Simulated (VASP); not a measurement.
# KHF2 (I4/mcm) in VASP: further runs

The runs below take KHF2 through single point, with r2SCAN.

Program: VASP 6.6.1. These are calculated values, not measurements. Logs are shortened: lines on timing, memory, paths and dates and some standing lists are left out, and cuts for length are marked.

## (1) The cell of the first run

The structure is tetragonal, space group I4/mcm (No. 140). Conventional cell: a = 5.614 Å, b = 5.614 Å, c = 6.730 Å, α = 90.00°, β = 90.00°, γ = 90.00°. K (site symmetry 422) has 8 F at 2.74 Å and 8 H at 3.27 Å and 2 K at 3.37 Å within 3.6 Å. Within 1.5 Å of H (site symmetry mmm) lie 2 F at 1.14 Å. Within 1.5 Å of F (site symmetry m2m) lie 1 H at 1.14 Å.

## (2) Single point, r2SCAN

The input, POSCAR:

```
KHF2
1.0
   -2.8068377282      2.8068377282      3.3652494499
    2.8068377282     -2.8068377282      3.3652494499
    2.8068377282      2.8068377282     -3.3652494499
K H F
2 2 4
Direct
    0.2500000000      0.2500000000      0.0000000000
    0.7500000000      0.7500000000      0.0000000000
    0.5000000000      0.0000000000      0.5000000000
    0.0000000000      0.5000000000      0.5000000000
    0.6434300152      0.1434300152      0.7868600304
    0.1434300152      0.3565699848      0.5000000000
    0.3565699848      0.8565699848      0.2131399696
    0.8565699848      0.6434300152      0.5000000000
```

The input, INCAR.step1:

```
SYSTEM = KHF2
PREC     = Accurate       ! precision mode
ENCUT    = 520            ! plane-wave cutoff, eV
ISMEAR   = -1             ! smearing method
SIGMA    = 0.02           ! smearing width, eV
LREAL    = .False.        ! projectors in reciprocal space
LASPH    = .True.         ! aspherical terms in the spheres
NELM     = 80             ! most SCF steps
NBANDS   = 34             ! bands
GGA      = PE             ! functional
ALGO     = Normal         ! electronic algorithm
EDIFF    = 1E-4           ! SCF threshold, eV
LWAVE    = .True.         ! write WAVECAR
LCHARG   = .False.        ! write CHGCAR
```

The input, INCAR.step2:

```
SYSTEM = KHF2
PREC     = Accurate       ! precision mode
ENCUT    = 520            ! plane-wave cutoff, eV
EDIFF    = 1E-7           ! SCF threshold, eV
ISMEAR   = -1             ! smearing method
SIGMA    = 0.02           ! smearing width, eV
LREAL    = .False.        ! projectors in reciprocal space
LASPH    = .True.         ! aspherical terms in the spheres
NELM     = 80             ! most SCF steps
ALGO     = Normal         ! electronic algorithm
ISIF     = 2              ! what is computed and relaxed
LWAVE    = .False.        ! write WAVECAR
LCHARG   = .False.        ! write CHGCAR
METAGGA  = R2SCAN         ! meta-GGA
LMIXTAU  = .True.       
NBANDS   = 34             ! bands
ISTART   = 1
```

The input, KPOINTS:

```
regular mesh
0
Gamma
  6 6 6
  0 0 0
```

Potentials or basis: VASP PAW PBE potentials, release 64 (K_sv, H, F).

The run is started by

```console
$ cat potpaw_PBE.64/K_sv/POTCAR potpaw_PBE.64/H/POTCAR potpaw_PBE.64/F/POTCAR > POTCAR
$ cp INCAR.step1 INCAR
$ mpirun -np 1 vasp_std > vasp.out
$ cp INCAR.step2 INCAR
$ mpirun -np 1 vasp_std > vasp.out
```

OUTCAR:

```text
SYSTEM = KHF2
   PREC = Accurate
   ENCUT = 520
   EDIFF = 1E-7
   ISMEAR = -1
   LREAL = .False.
   LASPH = .True.
   NELM = 80
   ISIF = 2
   METAGGA = R2SCAN
   ISTART = 1

 ion  position               nearest neighbor table
   1  0.250  0.250  0.000-   7 2.74   5 2.74   6 2.74   6 2.74   8 2.74   8 2.74   7 2.74   5 2.74
                             2 3.37   2 3.37
   2  0.750  0.750  0.000-   7 2.74   5 2.74   8 2.74   8 2.74   6 2.74   6 2.74   5 2.74   7 2.74
                             1 3.37   1 3.37
   3  0.500  0.000  0.500-   5 1.14   7 1.14
   4  0.000  0.500  0.500-   6 1.14   8 1.14
   5  0.643  0.143  0.787-   3 1.14   2 2.74   1 2.74   2 2.74   1 2.74
   6  0.143  0.357  0.500-   4 1.14   1 2.74   2 2.74   1 2.74   2 2.74
   7  0.357  0.857  0.213-   3 1.14   1 2.74   2 2.74   2 2.74   1 2.74
   8  0.857  0.643  0.500-   4 1.14   2 2.74   1 2.74   2 2.74   1 2.74

  LATTYP: Found a body centered tetragonal cell.
 ALAT       =     5.6136754564
 C/A-ratio  =     1.1989469203

  Lattice vectors:

 A1 = (  -2.8068377282,   2.8068377282,   3.3652494499)
 A2 = (   2.8068377282,  -2.8068377282,   3.3652494499)
 A3 = (   2.8068377282,   2.8068377282,  -3.3652494499)

Analysis of symmetry for initial positions (statically):
=====================================================================
 Subroutine PRICEL returns:
 Original cell was already a primitive cell.

 Routine SETGRP: Setting up the symmetry group for a
 body centered tetragonal supercell.

 Subroutine GETGRP returns: Found 16 space group operations
 (whereof  8 operations were pure point group operations)
 out of a pool of 16 trial point group operations.

The static configuration has the point symmetry C_4h.
 The point group associated with its full space group is D_4h.

Analysis of symmetry for dynamics (positions and initial velocities):
=====================================================================
 Subroutine PRICEL returns:
 Original cell was already a primitive cell.

 Routine SETGRP: Setting up the symmetry group for a
 body centered tetragonal supercell.

 Subroutine GETGRP returns: Found 16 space group operations
 (whereof  8 operations were pure point group operations)
 out of a pool of 16 trial point group operations.

The dynamic configuration has the point symmetry C_4h.
 The point group associated with its full space group is D_4h.

 Subroutine INISYM returns: Found 16 space group operations
 (whereof  8 operations are pure point group operations),
 and found     1 'primitive' translations

----------------------------------------------------------------------------------------

                                     Primitive cell

  volume of cell :     106.0503

  direct lattice vectors                    reciprocal lattice vectors
    -2.806837728  2.806837728  3.365249450     0.000000000  0.178136411  0.148577396
     2.806837728 -2.806837728  3.365249450     0.178136411  0.000000000  0.148577396
     2.806837728  2.806837728 -3.365249450     0.178136411  0.178136411  0.000000000

  length of vectors
     5.203996534  5.203996534  5.203996534     0.231965134  0.231965134  0.251922929

  position of ions in fractional coordinates (direct lattice)
     0.250000000  0.250000000  0.000000000
     0.750000000  0.750000000  0.000000000
     0.500000000  0.000000000  0.500000000
     0.000000000  0.500000000  0.500000000
     0.643430015  0.143430015  0.786860030
     0.143430015  0.356569985  0.500000000
     0.356569985  0.856569985  0.213139970
     0.856569985  0.643430015  0.500000000

  ion indices of the primitive-cell ions
   primitive index   ion index
                 1           1
                 2           2
                 3           3
                 4           4
                 5           5
                 6           6
                 7           7
                 8           8

----------------------------------------------------------------------------------------

 KPOINTS: regular mesh

Automatic generation of k-mesh.
 Grid dimensions read from file:
 generate k-points for:    6    6    6

 Generating k-lattice:

  Cartesian coordinates                     Fractional coordinates (reciprocal lattice)
     0.000000000  0.029689402  0.024762899     0.166666667  0.000000000 -0.000000000
     0.029689402  0.000000000  0.024762899     0.000000000  0.166666667 -0.000000000
     0.029689402  0.029689402  0.000000000     0.000000000  0.000000000  0.166666667

  Length of vectors
     0.038660856  0.038660856  0.041987155

  Shift w.r.t. Gamma in fractional coordinates (k-lattice)
     0.000000000  0.000000000  0.000000000

 Subroutine IBZKPT returns following result:
 ===========================================

 Found     30 irreducible k-points:

 Following reciprocal coordinates:
            Coordinates               Weight
  0.000000  0.000000  0.000000      1.000000
  0.166667  0.000000 -0.000000      8.000000
[... 60 lines left out ...]
 maximum number of plane-waves:      2873
   NGX = 19   NGY = 19   NGZ = 19

 number of electron      47.9999969 magnetization

 Free energy of the ion-electron system (eV)
  ---------------------------------------------------
  ext. energy  EPLUGINS =         0.00000000
  ---------------------------------------------------
  free energy    TOTEN  =       -50.71566760 eV

  energy without entropy =      -50.71566760  energy(sigma->0) =      -50.71566760

 E-fermi :  -3.6583     XC(G=0):  -9.0654

 val. band max:       -4.0601603660   @ k =   0.5000   0.5000   0.5000
 cond. band min:       3.9226399312   @ k =   0.0000   0.0000   0.0000
 fundamental gap:      7.9828002972
 Fermi energy:        -3.6583121356

 k-point     1 :       0.0000    0.0000    0.0000
  band No.  band energies     occupation
      1     -30.4837      2.00000
      2     -30.3558      2.00000
      3     -25.6773      2.00000
      4     -25.5140      2.00000
      5     -24.4125      2.00000
      6     -24.4125      2.00000
[... 26 lines left out ...]
     33      10.7324      0.00000
     34      11.4597      0.00000

 k-point     2 :       0.1667    0.0000   -0.0000
  band No.  band energies     occupation
      1     -30.4732      2.00000
      2     -30.3627      2.00000
      3     -25.6744      2.00000
      4     -25.5286      2.00000
      5     -24.4159      2.00000
      6     -24.4109      2.00000
[... 26 lines left out ...]
     33      10.3616      0.00000
     34      11.1859      0.00000

 k-point     3 :       0.3333    0.0000   -0.0000
  band No.  band energies     occupation
      1     -30.4461      2.00000
      2     -30.3825      2.00000
      3     -25.6577      2.00000
      4     -25.5686      2.00000
      5     -24.4185      2.00000
      6     -24.4100      2.00000
[... 26 lines left out ...]
     33       9.7622      0.00000
     34      10.5269      0.00000

 k-point     4 :       0.5000    0.0000    0.0000
  band No.  band energies     occupation
      1     -30.4125      2.00000
      2     -30.4125      2.00000
      3     -25.6195      2.00000
      4     -25.6195      2.00000
      5     -24.4147      2.00000
      6     -24.4147      2.00000
[... 26 lines left out ...]
     33       9.9679      0.00000
     34       9.9679      0.00000

 k-point     5 :       0.1667    0.1667   -0.0000
  band No.  band energies     occupation
      1     -30.4520      2.00000
      2     -30.3787      2.00000
      3     -25.6727      2.00000
      4     -25.5448      2.00000
      5     -24.4180      2.00000
      6     -24.4134      2.00000
[... 621 lines left out ...]
 k-point    22 :      -0.1667    0.5000    0.1667
  band No.  band energies     occupation
      1     -30.4235      2.00000
      2     -30.3982      2.00000
      3     -25.6583      2.00000
      4     -25.5824      2.00000
      5     -24.4251      2.00000
      6     -24.4150      2.00000
[... 26 lines left out ...]
     33       9.7544      0.00000
     34      10.1237      0.00000

 k-point    23 :      -0.3333   -0.3333    0.1667
  band No.  band energies     occupation
      1     -30.4181      2.00000
      2     -30.4023      2.00000
      3     -25.6790      2.00000
      4     -25.5590      2.00000
      5     -24.4248      2.00000
      6     -24.4240      2.00000
[... 26 lines left out ...]
     33       9.8960      0.00000
     34      10.0313      0.00000

 k-point    24 :      -0.1667   -0.3333    0.1667
  band No.  band energies     occupation
      1     -30.4297      2.00000
      2     -30.3965      2.00000
      3     -25.6830      2.00000
      4     -25.5395      2.00000
      5     -24.4225      2.00000
      6     -24.4220      2.00000
[... 26 lines left out ...]
     33      10.0204      0.00000
     34      10.2850      0.00000

 [... further k-points ...]
[... 5 lines left out ...]
  --------------------------------------------------------------------------------------
  -------------------------------------------------------------------------------------
  Total        0.0566088      0.0566088     -0.1675069      0.0000000     -0.0000000      0.0000000
  in kB        0.8552302      0.8552302     -2.5306457      0.0000000     -0.0000000      0.0000000
  external PRESSURE =      -0.2733951 kB  Pullay stress =       0.0000000 kB

 VOLUME and BASIS-vectors are now :
 -----------------------------------------------------------------------------
  energy-cutoff  :      520.00
  volume of cell :      106.05
      direct lattice vectors                 reciprocal lattice vectors
    -2.806837728  2.806837728  3.365249450     0.000000000  0.178136411  0.148577396
     2.806837728 -2.806837728  3.365249450     0.178136411  0.000000000  0.148577396
     2.806837728  2.806837728 -3.365249450     0.178136411  0.178136411  0.000000000

 POSITION                                       TOTAL-FORCE (eV/Angst)
 -----------------------------------------------------------------------------------
      0.00000      0.00000      1.68262        -0.000000     -0.000000      0.000000
      0.00000      0.00000      5.04787        -0.000000     -0.000000      0.000000
      0.00000      2.80684      0.00000        -0.000000     -0.000000      0.000000
      2.80684      0.00000      0.00000        -0.000000     -0.000000      0.000000
      0.80517      3.61201      0.00000         0.058406      0.058406      0.000000
      2.00167      0.80517      0.00000        -0.058406      0.058406      0.000000
      2.00167     -0.80517      3.36525        -0.058406     -0.058406     -0.000000
      0.80517      2.00167      3.36525         0.058406     -0.058406      0.000000
 -----------------------------------------------------------------------------------
    total drift:                               -0.000000     -0.000000      0.000000

  FREE ENERGIE OF THE ION-ELECTRON SYSTEM (eV)
  ---------------------------------------------------
  free  energy   TOTEN  =       -50.7156675981 eV

  energy  without entropy=      -50.7156675981  energy(sigma->0) =      -50.71566760
```

Run time: 17 min. Hardware: 1 thread of Oxide Virtual Turin-like, shared host; peak memory 0.27 GiB.

Results:

```
Free energy            : -50.7157 eV
Pressure               : 0.0 GPa
Largest force          : 0.083 eV/Å
Band gap on the k mesh : 7.98 eV (least direct gap 8.04 eV)
```

Forces on the atoms (eV/Å):
```
K    0.000  0.000  0.000
K    0.000  0.000  0.000
H    0.000  0.000  0.000
H    0.000  0.000  0.000
F    0.058  0.058  0.000
F   -0.058  0.058  0.000
F   -0.058 -0.058  0.000
F    0.058 -0.058  0.000
```

Caveat: the PAW data sets were made with another functional, which shifts forces and pressure a little. A k mesh can miss the band edges.

## (3) Single point, r2SCAN

This run uses another cell than the first one, of 12.46 Å³/atom.

The input, POSCAR:

```
KHF2
1.0
   -2.7495392500      2.7495392500      3.2965516100
    2.7495392500     -2.7495392500      3.2965516100
    2.7495392500      2.7495392500     -3.2965516100
K H F
2 2 4
Direct
    0.2500000000      0.2500000000      0.0000000000
    0.7500000000      0.7500000000      0.0000000000
    0.5000000000      0.0000000000      0.5000000000
    0.0000000000      0.5000000000      0.5000000000
    0.6458928288      0.1458928288      0.7917856576
    0.1458928288      0.3541071712      0.5000000000
    0.3541071712      0.8541071712      0.2082143424
    0.8541071712      0.6458928288      0.5000000000
```

The input, INCAR.step1:

```
ALGO = Normal
EDIFF = 1E-4
ENCUT = 520
GGA = PE
ISMEAR = -1
LASPH = T
LCHARG = F
LREAL = F
LWAVE = T
NBANDS = 34
NELM = 60
PREC = Accurate
SIGMA = 0.02
```

The input, INCAR.step2:

```
ALGO = Normal
EDIFF = 1E-7
ENCUT = 520
ISIF = 2
ISMEAR = -1
ISTART = 1
LASPH = T
LCHARG = F
LMIXTAU = T
LREAL = F
LWAVE = F
METAGGA = R2SCAN
NBANDS = 34
NELM = 60
PREC = Accurate
SIGMA = 0.02
```

The input, KPOINTS:

```
k-points
0
Gamma
  8 8 8
```

Potentials or basis: VASP PAW PBE potentials, release 64 (K_sv, H, F).

The run is started by

```console
$ cat potpaw_PBE.64/K_sv/POTCAR potpaw_PBE.64/H/POTCAR potpaw_PBE.64/F/POTCAR > POTCAR
$ cp INCAR.step1 INCAR
$ mpirun -np 1 vasp_std > vasp.out
$ cp INCAR.step2 INCAR
$ mpirun -np 1 vasp_std > vasp.out
```

Run time: 26 min. Hardware: 1 thread of Oxide Virtual Turin-like, shared host; peak memory 0.33 GiB.

Results (log left out):

```
Free energy            : -50.6648 eV
Pressure               : 2.4 GPa
Largest force          : 0.087 eV/Å
Band gap on the k mesh : 8.26 eV (least direct gap 8.32 eV)
```

Forces in eV/Å, atoms in the order of the input:
```
K    0.000  0.000  0.000
K    0.000  0.000  0.000
H    0.000  0.000  0.000
H    0.000  0.000  0.000
F    0.062  0.062  0.000
F   -0.062  0.062  0.000
F   -0.062 -0.062  0.000
F    0.062 -0.062  0.000
```

Stress tensor (GPa, compression positive):
```
2.60 0.00 0.00
0.00 2.60 0.00
0.00 0.00 1.89
```

Levels at points of the mesh, in eV from the valence-band top:
| k point | band 22 | band 23 | band 24 | band 25 | band 26 | band 27 |
| --- | --- | --- | --- | --- | --- | --- |
| (0.00, 0.00, 0.00) | -0.07 | -0.07 | -0.06 | 8.26 | 10.93 | 11.75 |
| (0.50, 0.00, 0.00) | -0.40 | -0.26 | -0.26 | 10.79 | 10.79 | 12.80 |
| (0.50, 0.50, 0.00) | -0.20 | -0.19 | -0.13 | 10.99 | 11.08 | 11.72 |
| (0.50, 0.50, 0.50) | -0.14 | -0.14 | 0.00 | 10.55 | 11.44 | 12.05 |

Caveat: the PAW data sets were made with another functional, which shifts forces and pressure a little.

## (4) Single point, r2SCAN

This run uses another cell than the first one, of 12.73 Å³/atom.

The input, POSCAR:

```
KHF2
1.0
   -2.7689028400      2.7689028400      3.3197675300
    2.7689028400     -2.7689028400      3.3197675300
    2.7689028400      2.7689028400     -3.3197675300
K H F
2 2 4
Direct
    0.2500000000      0.2500000000      0.0000000000
    0.7500000000      0.7500000000      0.0000000000
    0.5000000000      0.0000000000      0.5000000000
    0.0000000000      0.5000000000      0.5000000000
    0.6450727489      0.1450727489      0.7901454977
    0.1450727489      0.3549272511      0.5000000000
    0.3549272511      0.8549272511      0.2098545023
    0.8549272511      0.6450727489      0.5000000000
```

The input, INCAR.step1:

```
PREC = Accurate ; ENCUT = 520
ISMEAR = -1 ; SIGMA = 0.02
LREAL = False ; LASPH = True
NELM = 60 ; NBANDS = 34
GGA = PE ; ALGO = Normal
EDIFF = 1E-4 ; LWAVE = True
LCHARG = False
```

The input, INCAR.step2:

```
PREC = Accurate ; ENCUT = 520
EDIFF = 1E-6 ; ISMEAR = -1
SIGMA = 0.02 ; LREAL = False
LASPH = True ; NELM = 60
ALGO = Normal ; ISIF = 2
LWAVE = False ; LCHARG = False
METAGGA = R2SCAN ; LMIXTAU = True
NBANDS = 34 ; ISTART = 1
```

The input, KPOINTS:

```
Automatic mesh
0
Gamma
  8 8 8
```

The run is started by

```console
$ cat potpaw_PBE.64/K_sv/POTCAR potpaw_PBE.64/H/POTCAR potpaw_PBE.64/F/POTCAR > POTCAR
$ cp INCAR.step1 INCAR
$ mpirun -np 1 vasp_std > vasp.out
$ cp INCAR.step2 INCAR
$ mpirun -np 1 vasp_std > vasp.out
```

Run time: 24 min. Hardware: 1 thread of Oxide Virtual Turin-like, shared host; peak memory 0.33 GiB.

The run converged. Its results:

| Item | Value |
| --- | --- |
| Free energy | -50.6926 eV |
| Pressure | 1.5 GPa |
| Largest force | 0.083 eV/Å |
| Band gap on the k mesh | 8.16 eV (least direct gap 8.22 eV) |

Forces in eV/Å, atoms in the order of the input:
```
K    0.000  0.000  0.000
K    0.000  0.000  0.000
H    0.000  0.000  0.000
H    0.000  0.000  0.000
F    0.059  0.059  0.000
F   -0.059  0.059  0.000
F   -0.059 -0.059  0.000
F    0.059 -0.059  0.000
```

Stress tensor (GPa, compression positive):
```
1.64 0.00 0.00
0.00 1.64 0.00
0.00 0.00 1.08
```

Levels at points of the mesh, in eV from the valence-band top:
| k point | band 20 | band 21 | band 22 | band 23 | band 24 | band 25 | band 26 | band 27 | band 28 | band 29 |
| --- | --- | --- | --- | --- | --- | --- | --- | --- | --- | --- |
| (0.00, 0.00, 0.00) | -0.28 | -0.28 | -0.07 | -0.07 | -0.06 | 8.16 | 10.88 | 11.71 | 11.87 | 12.98 |
| (0.50, 0.00, 0.00) | -0.40 | -0.38 | -0.38 | -0.25 | -0.25 | 10.68 | 10.68 | 12.69 | 12.69 | 12.93 |
| (0.50, 0.50, 0.00) | -0.50 | -0.26 | -0.20 | -0.19 | -0.13 | 10.88 | 11.03 | 11.57 | 11.81 | 12.20 |
| (0.50, 0.50, 0.50) | -0.30 | -0.30 | -0.14 | -0.14 | 0.00 | 10.50 | 11.33 | 11.95 | 12.12 | 12.68 |

Caveat: the PAW data sets were made with another functional, which shifts forces and pressure a little. A k mesh can miss the band edges.

## (5) Overview

| cell | k mesh | gap on the mesh (eV) | pressure (GPa) | largest force (eV/Å) |
| --- | --- | --- | --- | --- |
| a = 5.204 Å, angles 114.7, 114.7, 99.4°, 8 atoms, atomic positions A | 6 × 6 × 6 | 7.98 | 0.0 | 0.08 |
| a = 5.098 Å, angles 114.7, 114.7, 99.4°, 8 atoms, atomic positions B | 8 × 8 × 8 | 8.26 | 2.4 | 0.09 |
| a = 5.134 Å, angles 114.7, 114.7, 99.4°, 8 atoms, atomic positions C | 8 × 8 × 8 | 8.16 | 1.5 | 0.08 |

Alike in all rows: task single point; level r2SCAN; potentials or basis VASP PAW PBE potentials, release 64 (K_sv, H, F); no spin polarisation; cutoff (eV) 520; smearing fermi-dirac 0.02 eV.

Caveats: the PAW data sets were made with another functional, which shifts forces and pressure a little.

Total energies depend on the potentials used, so only differences within one code and one set of settings carry meaning.
